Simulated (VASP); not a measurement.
# Nb2As (Fm-3m) in VASP: density of states with PBE

Aim: the density of states of Nb2As with PBE.

Everything below comes from runs of VASP 6.6.1. Logs are shortened: lines on timing, memory, paths and dates and some standing lists are left out, and cuts for length are marked.

## (1) The cell of the first run

Symmetry: Fm-3m, No. 225, cubic system. Conventional cell: a = 6.117 Å, b = 6.117 Å, c = 6.117 Å, α = 90.00°, β = 90.00°, γ = 90.00°. Within 3.5 Å of Nb (site symmetry -43m) lie 4 As at 2.65 Å and 6 Nb at 3.06 Å. As (site symmetry m-3m) has 8 Nb at 2.65 Å within 3.5 Å.

## (2) Density of states, PBE

File POSCAR:

```
Nb2As
1.0
    0.0000000000      3.0587110812      3.0587110812
    3.0587110812      0.0000000000      3.0587110812
    3.0587110812      3.0587110812      0.0000000000
Nb As
2 1
Direct
    0.2500000000      0.2500000000      0.2500000000
    0.7500000000      0.7500000000      0.7500000000
    0.5000000000      0.5000000000      0.5000000000
```

File INCAR.step1:

```
SYSTEM = Nb2As
PREC = Accurate
ENCUT = 520
EDIFF = 1E-7
ISMEAR = 0
SIGMA = 0.1
LREAL = .FALSE.
LASPH = .TRUE.
NELM = 100
ALGO = Normal
ISIF = 2
LWAVE = .FALSE.
LCHARG = .TRUE.
LMAXMIX = 4
GGA = PE
NBANDS = 22
```

File KPOINTS.step1:

```
regular mesh
0
G
  14 14 14
  0 0 0
```

File INCAR.step2:

```
SYSTEM = Nb2As
PREC = Accurate
ENCUT = 520
EDIFF = 1E-7
ISMEAR = -5
SIGMA = 0.1
LREAL = .FALSE.
LASPH = .TRUE.
NELM = 100
ALGO = Normal
ISIF = 2
LWAVE = .FALSE.
LCHARG = .FALSE.
LMAXMIX = 4
GGA = PE
LORBIT = 11
NEDOS = 1001
ICHARG = 11
```

File KPOINTS.step2:

```
regular mesh
0
G
  21 21 21
  0 0 0
```

Potentials or basis: VASP PAW PBE potentials, release 64 (Nb_sv, As).

Started as:

```
> cat potpaw_PBE.64/Nb_sv/POTCAR potpaw_PBE.64/As/POTCAR > POTCAR
> cp INCAR.step1 INCAR
> cp KPOINTS.step1 KPOINTS
> mpirun -np 1 vasp_std > vasp.out
> cp INCAR.step2 INCAR
> cp KPOINTS.step2 KPOINTS
> mpirun -np 1 vasp_std > vasp.out
```

OUTCAR:

```text
SYSTEM = Nb2As
   PREC = Accurate
   ENCUT = 520
   EDIFF = 1E-7
   ISMEAR = -5
   LREAL = .FALSE.
   LASPH = .TRUE.
   NELM = 100
   ISIF = 2
   GGA = PE
   LORBIT = 11
   ICHARG = 11

 ion  position               nearest neighbor table
   1  0.250  0.250  0.250-   3 2.65   3 2.65   3 2.65   3 2.65
   2  0.750  0.750  0.750-   3 2.65   3 2.65   3 2.65   3 2.65
   3  0.500  0.500  0.500-   1 2.65   1 2.65   2 2.65   2 2.65   2 2.65   2 2.65   1 2.65   1 2.65

  LATTYP: Found a face centered cubic cell.
 ALAT       =     6.1174221624

  Lattice vectors:

 A1 = (   0.0000000000,   3.0587110812,   3.0587110812)
 A2 = (   3.0587110812,   0.0000000000,   3.0587110812)
 A3 = (   3.0587110812,   3.0587110812,   0.0000000000)

Analysis of symmetry for initial positions (statically):
=====================================================================
 Subroutine PRICEL returns:
 Original cell was already a primitive cell.

 Routine SETGRP: Setting up the symmetry group for a
 face centered cubic supercell.

 Subroutine GETGRP returns: Found 48 space group operations
 (whereof 48 operations were pure point group operations)
 out of a pool of 48 trial point group operations.

The static configuration has the point symmetry O_h .

Analysis of symmetry for dynamics (positions and initial velocities):
=====================================================================
 Subroutine PRICEL returns:
 Original cell was already a primitive cell.

 Routine SETGRP: Setting up the symmetry group for a
 face centered cubic supercell.

 Subroutine GETGRP returns: Found 48 space group operations
 (whereof 48 operations were pure point group operations)
 out of a pool of 48 trial point group operations.

The dynamic configuration has the point symmetry O_h .

 Subroutine INISYM returns: Found 48 space group operations
 (whereof 48 operations are pure point group operations),
 and found     1 'primitive' translations

----------------------------------------------------------------------------------------

                                     Primitive cell

  volume of cell :      57.2328

  direct lattice vectors                    reciprocal lattice vectors
     0.000000000  3.058711081  3.058711081    -0.163467548  0.163467548  0.163467548
     3.058711081  0.000000000  3.058711081     0.163467548 -0.163467548  0.163467548
     3.058711081  3.058711081  0.000000000     0.163467548  0.163467548 -0.163467548

  length of vectors
     4.325670694  4.325670694  4.325670694     0.283134098  0.283134098  0.283134098

  position of ions in fractional coordinates (direct lattice)
     0.250000000  0.250000000  0.250000000
     0.750000000  0.750000000  0.750000000
     0.500000000  0.500000000  0.500000000

  ion indices of the primitive-cell ions
   primitive index   ion index
                 1           1
                 2           2
                 3           3

----------------------------------------------------------------------------------------

 KPOINTS: regular mesh

Automatic generation of k-mesh.
 Grid dimensions read from file:
 generate k-points for:   21   21   21

 Generating k-lattice:

  Cartesian coordinates                     Fractional coordinates (reciprocal lattice)
    -0.007784169  0.007784169  0.007784169     0.047619048  0.000000000  0.000000000
     0.007784169 -0.007784169  0.007784169     0.000000000  0.047619048  0.000000000
     0.007784169  0.007784169 -0.007784169     0.000000000  0.000000000  0.047619048

  Length of vectors
     0.013482576  0.013482576  0.013482576

  Shift w.r.t. Gamma in fractional coordinates (k-lattice)
     0.000000000  0.000000000  0.000000000

 TETIRR: Found   1276 inequivalent tetrahedra from    55566

 Subroutine IBZKPT returns following result:
 ===========================================

 Found    286 irreducible k-points:

 Following reciprocal coordinates:
            Coordinates               Weight
  0.000000  0.000000  0.000000      1.000000
  0.047619  0.000000  0.000000      8.000000
  0.095238  0.000000  0.000000      8.000000
  0.142857  0.000000  0.000000      8.000000
  0.190476  0.000000  0.000000      8.000000
  0.238095  0.000000  0.000000      8.000000
[... 16 lines left out ...]
 -0.428571  0.047619  0.000000     24.000000
 -0.380952  0.047619  0.000000     24.000000
 [... further k-points ...]
   k-points           NKPTS =    286   k-points in BZ     NKDIM =    286   number of bands    NBANDS=     19
   number of dos      NEDOS =   1001   number of ions     NIONS =      3
   total plane-waves  NPLWV =  32768
   dimension x,y,z NGX =    32 NGY =   32 NGZ =   32
   dimension x,y,z NGXF=    64 NGYF=   64 NGZF=   64
   ions per type =               2   1
   NGX,Y,Z   is equivalent  to a cutoff of  12.30, 12.30, 12.30 a.u.
   NGXF,Y,Z  is equivalent  to a cutoff of  24.60, 24.60, 24.60 a.u.
 SYSTEM =  Nb2As
   PREC   = accura    normal or accurate (medium, high low for compatibility)
   ISTART =      0    job   : 0-new  1-cont  2-samecut
   ICHARG =     11    charge: 1-file 2-atom 10-const
   ISPIN  =      1    spin polarized calculation?
   LNONCOLLINEAR =      F non collinear calculations
   LSORBIT =      F    spin-orbit coupling
   LASPH  =      T    aspherical Exc in radial PAW
   ENCUT  =  520.0 eV  38.22 Ry    6.18 a.u.   8.04  8.04  8.04*2*pi/ulx,y,z
   NELM   =    100;   NELMIN=  2; NELMDL=  0     # of ELM steps
   EDIFF  = 0.1E-06   stopping-criterion for ELM
   LREAL  =      F    real-space projection
   EDIFFG = 0.1E-05   stopping-criterion for IOM
   NSW    =      0    number of steps for IOM
   IBRION =     -1    ionic relax: 0-MD 1-quasi-New 2-CG
   NFREE  =      0    steps in history (QN), initial steepest desc. (CG)
   ISIF   =      2    stress and relaxation
   ISYM   =      2    0-nonsym 1-usesym 2-fastsym
   POTIM  = 0.5000    time-step for ionic-motion
   TEBEG  =    0.0;   TEEND  =   0.0 temperature during run
   PSTRESS=    0.0 pullay stress
   NELECT =      31.0000    total number of electrons
   NUPDOWN=      -1.0000    fix difference up-down
   EMIN   =  10.00;   EMAX   =-10.00  energy-range for DOS
   EFERMI =   0.00;   METHOD = LEGACY
   ISMEAR =    -5;   SIGMA  =   0.10  broadening in eV -4-tet -1-fermi 0-gaus
   EFERMI_NEDOS =   21; number of points for ismear=-14 and -15
   IALGO  =     38    algorithm
   IMIX   =      4    mixing-type and parameters
     AMIX     =   0.40;   BMIX     =  1.00
     AMIX_MAG =   1.60;   BMIX_MAG =  1.00
  volume/ion in A,a.u.               =      19.08       128.74
  Fermi-wavevector in a.u.,A,eV,Ry     =   1.334485  2.521810 24.229928  1.780849
  Thomas-Fermi vector in A             =   2.463263
   LORBIT       =     11    0 simple, 1 ext, 2 COOP (PROOUT), +10 PAW based schemes
   GGA     = PE    functional components
   LHFCALC =     F    Hartree Fock is set to
   AEXX    =    0.0000 exact exchange contribution
   IVDW    =     0    specifies the selected vdW correction
   LEPSILON=     F    determine dielectric tensor
   LRPA    =     F    only Hartree local field effects (RPA)
 non-spin polarized calculation
 Fermi weights with tetrahedron method with Bloechl corrections
  energy-cutoff  :      520.00
  volume of cell :       57.23
 maximum number of plane-waves:      1562

 number of electron      31.0000001 magnetization

 Free energy of the ion-electron system (eV)
  ---------------------------------------------------
  ext. energy  EPLUGINS =         0.00000000
  ---------------------------------------------------
  free energy    TOTEN  =       -25.06920408 eV

  energy without entropy =      -25.06920408  energy(sigma->0) =      -25.06920408

 E-fermi :   9.8384     XC(G=0): -11.5447

 val. band max:        9.8543923136   @ k =   0.3333   0.1429   0.0000
 cond. band min:       9.7765112754   @ k =   0.4286   0.1905   0.0000
 fundamental gap:     -0.0778810381
 Fermi energy:         9.8383723331

 k-point     1 :       0.0000    0.0000    0.0000
  band No.  band energies     occupation
      1     -45.4745      2.00000
      2     -45.3261      2.00000
      3     -21.7019      2.00000
      4     -21.7019      2.00000
      5     -21.7019      2.00000
      6     -21.3116      2.00000
[... 11 lines left out ...]
     18      12.0454      0.00000
     19      13.9906      0.00000

 k-point     2 :       0.0476    0.0000    0.0000
  band No.  band energies     occupation
      1     -45.4736      2.00000
      2     -45.3269      2.00000
      3     -21.7006      2.00000
      4     -21.7000      2.00000
      5     -21.7000      2.00000
      6     -21.3147      2.00000
[... 11 lines left out ...]
     18      11.9942      0.00000
     19      13.8011      0.00000

 k-point     3 :       0.0952    0.0000    0.0000
  band No.  band energies     occupation
      1     -45.4711      2.00000
      2     -45.3293      2.00000
      3     -21.6967      2.00000
      4     -21.6942      2.00000
      5     -21.6942      2.00000
      6     -21.3242      2.00000
[... 11 lines left out ...]
     18      11.8464      0.00000
     19      13.3846      0.00000

 k-point     4 :       0.1429    0.0000    0.0000
  band No.  band energies     occupation
      1     -45.4669      2.00000
      2     -45.3332      2.00000
      3     -21.6900      2.00000
      4     -21.6846      2.00000
      5     -21.6846      2.00000
      6     -21.3393      2.00000
[... 407 lines left out ...]
     18       9.9808      0.00000
     19      10.0372      0.00000

 k-point    23 :      -0.4286    0.0476    0.0000
  band No.  band energies     occupation
      1     -45.4118      2.00000
      2     -45.3863      2.00000
      3     -21.6216      2.00000
      4     -21.5437      2.00000
      5     -21.5297      2.00000
      6     -21.5252      2.00000
[... 11 lines left out ...]
     18      10.0646      0.00000
     19      10.1206      0.00000

 k-point    24 :      -0.3810    0.0476    0.0000
  band No.  band energies     occupation
      1     -45.4226      2.00000
      2     -45.3758      2.00000
      3     -21.6437      2.00000
      4     -21.5680      2.00000
      5     -21.5508      2.00000
      6     -21.5029      2.00000
[... 11 lines left out ...]
     18      10.3723      0.00000
     19      10.3800      0.00000

 [... further k-points ...]
[... 5 lines left out ...]
  --------------------------------------------------------------------------------------
  -------------------------------------------------------------------------------------
  Total       -0.0168708     -0.0168708     -0.0168708      0.0000000      0.0000000      0.0000000
  in kB       -0.4722815     -0.4722815     -0.4722815      0.0000000      0.0000000      0.0000000
  external PRESSURE =      -0.4722815 kB  Pullay stress =       0.0000000 kB

 VOLUME and BASIS-vectors are now :
 -----------------------------------------------------------------------------
  energy-cutoff  :      520.00
  volume of cell :       57.23
      direct lattice vectors                 reciprocal lattice vectors
     0.000000000  3.058711081  3.058711081    -0.163467548  0.163467548  0.163467548
     3.058711081  0.000000000  3.058711081     0.163467548 -0.163467548  0.163467548
     3.058711081  3.058711081  0.000000000     0.163467548  0.163467548 -0.163467548

 POSITION                                       TOTAL-FORCE (eV/Angst)
 -----------------------------------------------------------------------------------
      1.52936      1.52936      1.52936        -0.000000     -0.000000      0.000000
      4.58807      4.58807      4.58807         0.000000      0.000000     -0.000000
      3.05871      3.05871      3.05871        -0.000000     -0.000000     -0.000000
 -----------------------------------------------------------------------------------
    total drift:                               -0.000000     -0.000000      0.000000

  FREE ENERGIE OF THE ION-ELECTRON SYSTEM (eV)
  ---------------------------------------------------
  free  energy   TOTEN  =       -25.0692040847 eV

  energy  without entropy=      -25.0692040847  energy(sigma->0) =      -25.06920408

 total charge

# of ion       s       p       d       tot
------------------------------------------
    1        2.153   5.987   2.550  10.691
    2        2.153   5.987   2.550  10.691
    3        1.168   1.670   0.107   2.945
--------------------------------------------------
tot          5.475  13.644   5.208  24.326
```

Run time: 6.4 min. Hardware: 1 thread of Intel Xeon Platinum 8375C at 2.90GHz (Ice Lake), shared host; peak memory 0.39 GiB.

What came out:

| Property | Result |
| --- | --- |
| Valence electrons inside the program's atomic spheres | Nb 10.69; As 2.94 |

Levels at points of the mesh, in eV from the Fermi level:
| k point | band 12 | band 13 | band 14 | band 15 | band 16 | band 17 | band 18 | band 19 |
| --- | --- | --- | --- | --- | --- | --- | --- | --- |
| (0.00, 0.00, 0.00) | -5.41 | -2.97 | -2.97 | -0.19 | 2.21 | 2.21 | 2.21 | 4.15 |

Caveat: tetrahedron occupations give inexact forces and stress in metals.
